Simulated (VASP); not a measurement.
A run of VASP 6.6.1 is set up as follows.

INCAR

```
PREC = Accurate
ENCUT = 520
EDIFF = 1E-6
ISMEAR = -1
SIGMA = 0.02
LREAL = F
LASPH = T
NELM = 100
ALGO = Normal
ISIF = 2
LWAVE = F
LCHARG = T
LELF = T
LVHAR = T
NBANDS = 28
```

File KPOINTS:

```
Automatic mesh
0
Gamma
  4 4 4
```

File POSCAR:

```
YPd3
1.0
    4.0680000000      0.0000000000      0.0000000000
    0.0000000000      4.0680000000      0.0000000000
    0.0000000000      0.0000000000      4.0680000000
Y Pd
1 3
Direct
    0.9930500000      0.9899600000      0.9744700000
    0.9975000000      0.4609800000      0.4918200000
    0.5183600000      0.9596168633      0.5227500000
    0.4963100000      0.5300600000      0.0007300000
```

Potentials or basis: VASP PAW LDA potentials, release 64 (Y_sv, Pd).

The run is started by

```console
$ cat potpaw_LDA.64/Y_sv/POTCAR potpaw_LDA.64/Pd/POTCAR > POTCAR
$ mpirun -np 1 vasp_std > vasp.out
```

Estimate the largest force.

1.531 eV/Å.

Predict the pressure.

-2.2 GPa.

Stress tensor (GPa, compression positive):
```
-3.25  0.39  0.59
 0.39 -2.11 -2.04
 0.59 -2.04 -1.09
```

Caveat: the k points lie up to 0.39 Å⁻¹ apart; forces of over 1 eV/Å act on the atoms, so gaps and moduli don't describe the material at rest.

Cost: the LDA single point behind this (4 atoms in its input) took 1.8 min (wall time) on one MPI rank of AMD EPYC 7R13. The host was shared with other jobs, which can slow a run.
